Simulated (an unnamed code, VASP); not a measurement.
Co: VASP beside the unnamed code

Contents of POSCAR:

```
Co
1.0
    2.2299183395      0.0000000000      0.0000000000
    0.0000000000      2.2299183395      0.0000000000
    0.0000000000      0.0000000000      2.2299183395
Co
1
Direct
    0.0000000000      0.0000000000      0.0000000000
```

File INCAR.step1:

```
SYSTEM = Co
ALGO     = Normal         ! electronic algorithm
EDIFF    = 1E-4           ! SCF threshold, eV
ENCUT    = 520            ! plane-wave cutoff, eV
GGA      = PE             ! functional
ISMEAR   = -1             ! smearing method
ISPIN    = 2              ! spin polarisation
LASPH    = .True.         ! aspherical terms in the spheres
LCHARG   = .False.        ! write CHGCAR
LMAXMIX  = 4              ! l up to which the mixer works
LREAL    = .False.        ! projectors in reciprocal space
LWAVE    = .True.         ! write WAVECAR
MAGMOM   = 2.085          ! initial moments
NBANDS   = 14             ! bands
NELM     = 150            ! most SCF steps
PREC     = Accurate       ! precision mode
SIGMA    = 0.05           ! smearing width, eV
```

File INCAR.step2:

```
SYSTEM = Co
ALGO     = Normal         ! electronic algorithm
EDIFF    = 1E-6           ! SCF threshold, eV
ENCUT    = 520            ! plane-wave cutoff, eV
ISIF     = 2              ! what is computed and relaxed
ISMEAR   = -1             ! smearing method
ISPIN    = 2              ! spin polarisation
ISTART   = 1            
LASPH    = .True.         ! aspherical terms in the spheres
LCHARG   = .True.         ! write CHGCAR
LELF     = .True.         ! ELF
LMAXMIX  = 4              ! l up to which the mixer works
LMIXTAU  = .True.       
LORBIT   = 11             ! projections on sites
LREAL    = .False.        ! projectors in reciprocal space
LVHAR    = .True.       
LWAVE    = .False.        ! write WAVECAR
MAGMOM   = 2.085          ! initial moments
METAGGA  = R2SCAN         ! meta-GGA
NBANDS   = 14             ! bands
NELM     = 150            ! most SCF steps
PREC     = Accurate       ! precision mode
SIGMA    = 0.05           ! smearing width, eV
```

KPOINTS

```
k-points
0
Gamma
  15 15 15
  0 0 0
```

Input for the unnamed code:

```yaml
crystal:
  lattice:
    - [2.2299183395, 0.0, 0.0]
    - [0.0, 2.2299183395, 0.0]
    - [0.0, 0.0, 2.2299183395]
  atoms:
    - { symbol: Co, position: [0.0, 0.0, 0.0], spin: 2.085 }
hamiltonian:
  xc: r2scan
  pseudopotentials:
    kind: paw
    paw:
      Co: "pseudopotentials/Co.paw"
basis:
  ecutwfc: 500
  fft_grid_basis: typed
kpoints:
  mp_grid: { grid: [15, 15, 15], shift: [0, 0, 0] }
magnetization:
  spin_polarized: true
scf:
  occupations: { method: fermi_dirac, width: 0.05 }
  lower_state_search: "off"
output:
  stress: true
  write_density: true
  write_potential: true
  elf: true
  volumetric_format: npy
```

Alike in both runs: task single point; functional r2SCAN; k mesh 15 × 15 × 15; occupations fermi-dirac, width 0.05 eV; collinear spin.

```csv
,VASP,unnamed code
version,VASP 6.6.1,unnamed code
potentials or method,"VASP PAW PBE potentials, release 64 (Co)","plane waves (500 eV) with PAW, scalar-relativistic"
plane-wave cutoff (eV),520,500
valence electrons in the cell,9,17
```

The unnamed code gave:

* pressure (GPa): 27.0
* net moment per atom (μB): 1.97
* size of the moment on the site where the two differ most (μB): 2.01

Task: Estimate VASP's values.

Result: Pressure (GPa): 26.7; net moment per atom (μB): 1.96; size of the moment on the site where the two differ most (μB): 1.99.

VASP's potentials were made for PBE, not for r2SCAN. Site moments also hang on the region over which each program counts them. With one functional, cell and mesh, what is left measures potentials, basis and numerics. VASP's potentials hold 9 valence electrons a cell and the unnamed code's 17, so a difference there can come from the potentials and not from the codes. The unnamed code's warnings: stability check not made.

How long it took:

|  | VASP | unnamed code |
| --- | --- | --- |
| wall time | not given | 21 s |
| run on | 1 core | 1 thread |
| processor | Intel Xeon 8259CL | Intel Xeon Platinum 8259CL (Skylake/Cascade Lake) |
| launch command | `mpirun -np 1 vasp_std > vasp.out` | `dft run input.yaml --threads 1 --pin off --max-ram 3584MiB --backend cpu --events-out ev --progress --plain --runs-dir out` |

Each run was timed once on a shared host, so it is rough. A run may also have computed things that aren't shown. The unnamed code was a development build.
